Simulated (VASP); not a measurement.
Wanted: the native input for a VASP 6.6.1 run.

- Task: single point
- Functional: r2SCAN
- Potentials or basis: VASP PAW PBE potentials, release 64 (Ba_sv, Re_sv_GW)
- Cutoff: 610 eV
- k mesh: 10 × 10 × 10
- Occupations: gaussian, width 0.05 eV
- Spin: no spin polarisation
- Dipole correction: no
- Further INCAR settings: ALGO = Normal; EDIFF = 1e-06; NBANDS = 20

BaRe:

```
CELL_PARAMETERS angstrom
3.72911 0.00000 0.00000
0.00000 3.72911 0.00000
0.00000 0.00000 3.72911
ATOMIC_POSITIONS crystal
Ba 0.00000 0.00000 0.00000
Re 0.50000 0.50000 0.50000
```

One way to write it, as run:

POSCAR

```
BaRe
1.0
    3.7291089672      0.0000000000      0.0000000000
    0.0000000000      3.7291089672      0.0000000000
    0.0000000000      0.0000000000      3.7291089672
Ba Re
1 1
Direct
    0.0000000000      0.0000000000      0.0000000000
    0.5000000000      0.5000000000      0.5000000000
```

INCAR.step1

```
SYSTEM = BaRe
PREC     = Accurate       ! precision mode
ENCUT    = 610            ! plane-wave cutoff, eV
ISMEAR   = 0              ! smearing method
SIGMA    = 0.05           ! smearing width, eV
LREAL    = .False.        ! projectors in reciprocal space
LASPH    = .True.         ! aspherical terms in the spheres
NELM     = 120            ! most SCF steps
NBANDS   = 20             ! bands
GGA      = PE             ! functional
ALGO     = Normal         ! electronic algorithm
EDIFF    = 1E-5           ! SCF threshold, eV
LWAVE    = .True.         ! write WAVECAR
LCHARG   = .False.        ! write CHGCAR
GGA_COMPAT= .False.
```

INCAR.step2

```
SYSTEM = BaRe
PREC     = Accurate       ! precision mode
ENCUT    = 610            ! plane-wave cutoff, eV
EDIFF    = 1E-6           ! SCF threshold, eV
ISMEAR   = 0              ! smearing method
SIGMA    = 0.05           ! smearing width, eV
LREAL    = .False.        ! projectors in reciprocal space
LASPH    = .True.         ! aspherical terms in the spheres
NELM     = 120            ! most SCF steps
ALGO     = Normal         ! electronic algorithm
ISIF     = 2              ! what is computed and relaxed
LWAVE    = .False.        ! write WAVECAR
LCHARG   = .True.         ! write CHGCAR
METAGGA  = R2SCAN         ! meta-GGA
LMIXTAU  = .True.       
LELF     = .True.         ! ELF
LVHAR    = .True.       
NBANDS   = 20             ! bands
ISTART   = 1            
GGA_COMPAT= .False.
```

KPOINTS

```
regular mesh
0
Gamma
  10 10 10
  0 0 0
```

Potentials or basis: VASP PAW PBE potentials, release 64 (Ba_sv, Re_sv_GW).

Run with:

```bash
$ cat potpaw_PBE.64/Ba_sv/POTCAR potpaw_PBE.64/Re_sv_GW/POTCAR > POTCAR
$ cp INCAR.step1 INCAR
$ mpirun -np 1 vasp_std > vasp.out
$ cp INCAR.step2 INCAR
$ mpirun -np 1 vasp_std > vasp.out
```

It gave:

| Item | Value |
| --- | --- |
| Pressure | 0.7 GPa |
| Band gap on the k mesh | zero (an odd number of electrons rules out a gap without spin polarisation) |

Caveat: the PAW data sets were made with another functional, which shifts forces and pressure a little; spin-orbit coupling is left out, which moves the levels of the heavy elements.

It took 4.7 min on 1 thread of Intel(R) Xeon(R) Platinum 8259CL CPU @ 2.50GHz (Skylake/Cascade Lake), on a shared host, peak memory 0.23 GiB.
